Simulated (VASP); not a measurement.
Write the native input for VASP 6.6.1 that does the following.

```
Task                   : single point
Functional             : PBE
Potentials or basis    : VASP PAW PBE potentials, release 64 (Si, C)
Cutoff                 : 600 eV
k mesh                 : 6 × 4 × 6
Occupations            : gaussian, width 0.1 eV
Spin                   : no spin polarisation
Dipole correction      : no
Further INCAR settings : ALGO = Normal; EDIFF = 1e-06; NBANDS = 16
```

The structure of SiC lies in POSCAR:

```
SiC
1.0
    3.0969278908      0.0000000000      0.0000000000
    0.0000000000      4.3797173765      0.0000000000
    0.0000000000      0.0000000000      3.0969278908
Si C
2 2
Direct
    0.0000000000      0.0000000000      0.0000000000
    0.5000000000      0.5000000000      0.5000023000
    0.5000000000      0.2500000000      0.0000000000
    1.0000000000      0.7500000000      0.5000023000
```

The input as run:

INCAR

```
SYSTEM = SiC
PREC     = Accurate       ! precision mode
ENCUT    = 600            ! plane-wave cutoff, eV
EDIFF    = 1E-6           ! SCF threshold, eV
ISMEAR   = 0              ! smearing method
SIGMA    = 0.1            ! smearing width, eV
LREAL    = .FALSE.        ! projectors in reciprocal space
LASPH    = .TRUE.         ! aspherical terms in the spheres
NELM     = 120            ! most SCF steps
ALGO     = Normal         ! electronic algorithm
ISIF     = 2              ! what is computed and relaxed
LWAVE    = .FALSE.        ! write WAVECAR
LCHARG   = .FALSE.        ! write CHGCAR
GGA      = PE             ! functional
NBANDS   = 16             ! bands
GGA_COMPAT= .FALSE.
```

KPOINTS

```
regular mesh
0
G
  6 4 6
  0 0 0
```

Potentials or basis: VASP PAW PBE potentials, release 64 (Si, C).

The run is started by

```sh
$ cat potpaw_PBE.64/Si/POTCAR potpaw_PBE.64/C/POTCAR > POTCAR
$ mpirun -np 1 vasp_std > vasp.out
```

Results of the run:

```json
{
  "Pressure": "-0.2 GPa",
  "Band gap on the k mesh": "1.37 eV"
}
```

Wall time 18 s on 1 thread of Intel Xeon 8481C (shared host), peak memory 0.17 GiB.
